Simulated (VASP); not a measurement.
A run of VASP 6.6.1 is set up as follows.

File INCAR:

```
PREC = Accurate
ENCUT = 600
EDIFF = 1E-6
ISMEAR = 0
SIGMA = 0.02
LREAL = F
LASPH = T
NELM = 60
ALGO = Normal
ISIF = 3
LWAVE = F
LCHARG = F
GGA = PE
IVDW = 12
IBRION = 2
NSW = 100
EDIFFG = -0.005
```

Contents of KPOINTS:

```
Automatic mesh
0
Gamma
  6 6 4
```

POSCAR

```
SiO2
1.0
    4.9135119915      0.0000000000      0.0000000000
   -2.4567559957      4.2552262065      0.0000000000
    0.0000000000      0.0000000000      5.4192203208
Si O
3 6
Direct
    0.4660032066      0.0000000000      0.6666666667
    0.0000000000      0.4660032066      0.3333333333
    0.5339967934      0.5339967934      0.0000000000
    0.2741059659      0.4100049914      0.2203543433
    0.5899950086     -0.1358990255      0.8870210100
    1.1358990255      0.7258940341      0.5536876767
    0.4100049914      0.2741059659      0.7796456567
   -0.1358990255      0.5899950086      0.1129789900
    0.7258940341      1.1358990255      0.4463123233
```

Potentials or basis: VASP PAW PBE potentials, release 64 (Si, O).

Command:

```console
$ cat potpaw_PBE.64/Si/POTCAR potpaw_PBE.64/O/POTCAR > POTCAR
$ mpirun -np 1 vasp_std > vasp.out
```

Predict the band gap on the k mesh.

5.84 eV, indirect (least direct gap 6.12 eV).

Predict the dispersion energy per atom.

-0.143 eV.

Forces in eV/Å, atoms in the order of the input:
```
Si  -0.002  0.000  0.000
Si   0.001 -0.002  0.000
Si   0.001  0.002  0.000
O    0.002 -0.001  0.004
O    0.000  0.002  0.004
O   -0.002 -0.001  0.004
O   -0.002  0.001 -0.004
O    0.002  0.001 -0.004
O    0.000 -0.002 -0.004
```

A k mesh can miss the band edges. PBE gaps usually lie below the measured ones, often by a third to a half.

Run time: the PBE+D3(BJ) cell relaxation behind this (9 atoms in its input) took 2.5 min of wall time on one MPI rank of Intel Xeon Platinum 8259CL (Skylake/Cascade Lake). The host was shared with other jobs, which can slow a run.
